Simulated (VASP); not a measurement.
A run of VASP 6.6.1:

Contents of INCAR:

```
SYSTEM = B16P15
ALGO = Normal
EDIFF = 1E-6
ENCUT = 420
GGA = PE
GGA_COMPAT = .FALSE.
ISIF = 2
ISMEAR = -1
LASPH = .TRUE.
LCHARG = .FALSE.
LREAL = Auto
LWAVE = .FALSE.
NBANDS = 82
NELECT = 122.0
NELM = 120
PREC = Accurate
SIGMA = 0.01
```

Contents of KPOINTS:

```
k-points
0
G
  1 1 1
  0 0 0
```

Contents of POSCAR:

```
B16P15
1.0
   -4.5480984000      4.5480984000     -4.5480984000
    4.5480984000      4.5480984000      4.5480984000
    4.5480984000     -4.5480984000     -4.5480984000
B P
16 15
Direct
   -0.0007857130     -0.0052343854     -0.0075009371
    0.0212762547      0.2536632673      0.7621521557
   -0.0084135163      0.5323922851      0.4958237051
   -0.0039296643      0.7458813996      0.2408192180
    0.2509289377      0.0078536120      0.7477211795
    0.2508956271      0.2148136241      0.4666562403
    0.2509594999      0.5074985845      0.2712173070
    0.2510522859      0.7465858698     -0.0018127356
    0.5059277082      0.0009226933      0.4958238151
    0.5027195542      0.2464468447      0.2443413493
    0.4808976868      0.4832607623     -0.0080474292
    0.5102478653      0.7916339277      0.7551902351
    0.7298466761     -0.0162694369      0.2339323837
    0.7525537486      0.2461451801     -0.0081504393
    0.7723200316      0.5049801693      0.7550979988
    0.7493901187      0.7446751812      0.4902547843
   -0.0043801823     -0.0070102925      0.7420096716
    0.2513236081      0.3903462159      0.6980995618
   -0.0086962718      0.4969527484      0.2467812702
    0.0016177091      0.7513800713     -0.0009443507
    0.2509357537     -0.0135676484      0.4942750359
    0.2509198130      0.2490979527      0.2406753117
    0.2510825184      0.5090492325      0.0279633352
    0.2509299271      0.7436830083      0.7500494053
    0.5004672942      0.0007626264      0.2485498115
    0.5063155626      0.2481916398     -0.0025401825
    0.5106282441      0.7566897629      0.5064936590
    0.7610457593      0.0045667438      0.0113306695
    0.7556664781      0.2555267934      0.7449296831
    0.7408903026      0.4945828569      0.5012245338
    0.7463905135      0.7508336891      0.2402399649
```

Potentials or basis: VASP PAW PBE potentials, release 64 (B, P).

Command:

```bash
$ cat potpaw_PBE.64/B/POTCAR potpaw_PBE.64/P/POTCAR > POTCAR
$ mpirun -np 1 vasp_gam > vasp.out
```

Hardware: 1 thread of Intel Xeon 8259CL, with other jobs on the host.

**Question.** How long does it take, and how much memory?

**Answer.** Wall time 110 s on 1 thread of Intel Xeon 8259CL (shared host), peak memory 0.36 GiB. Counts: scf iterations 15, k points 1.
